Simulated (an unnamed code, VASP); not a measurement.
# One calculation of GaP, two programs

```xyz
2
Lattice="-0.0136 2.7252 2.7252 2.7252 -0.0136 2.7252 2.7116 2.7116 0.0000" Properties=species:S:1:pos:R:3 pbc="T T T"
Ga    0.0000    0.0000    0.0000
P     4.0674    4.0674    4.0879
```

Change from the starting cell: strain -0.0100 x Voigt [0, 0, 0, 0, 0, 1], atoms carried along.

Alike in both runs: task single point; functional PBE; k mesh 8 × 8 × 8; occupations gaussian, width 0.05 eV; no spin polarisation.

|  | VASP | unnamed code |
| --- | --- | --- |
| version | VASP 6.6.1 | unnamed code |
| potentials or method | VASP PAW PBE potentials, release 64 (Ga_d, P), cutoff 520 eV | scalar-relativistic, plane waves, PAW |
| valence electrons in the cell | 18 | 18 |

|  | VASP | unnamed code | unnamed code less VASP |
| --- | --- | --- | --- |
| gap on the k mesh at the Fermi level (eV) | 1.61 | 1.62 | +0.002 |
| least direct gap on the mesh (eV) | 1.81 | 1.81 | +0.002 |
| pressure (GPa) | 2.4 | 2.5 | +0.08 |
| traceless stress, the component that is largest in VASP (GPa) | 0.91 | 0.92 | +0.007 |
| rms of the force components (eV/Å) | 0.045 | 0.046 | +0.0007 |

Atom by atom the forces differ by 0.001 eV/Å (rms over components). With one functional, cell and mesh, what is left measures potentials, basis and numerics.

Run times:

|  | VASP | unnamed code |
| --- | --- | --- |
| wall time | not given | 9.2 s |
| run on | 1 core | 1 thread |
| processor | AMD EPYC 7R13 (Zen 3) | Intel Xeon at 2.5 GHz (Skylake/Cascade Lake) |
| launch command | `mpirun -np 1 vasp_std > vasp.out` | `dft run input.yaml --threads 1 --pin off --max-ram 2560MiB --backend cpu --events-out ev --progress --plain --runs-dir out` |

Each run was timed once on a shared host, so it is rough. A time includes anything else that the run computed. The unnamed code was a development build.
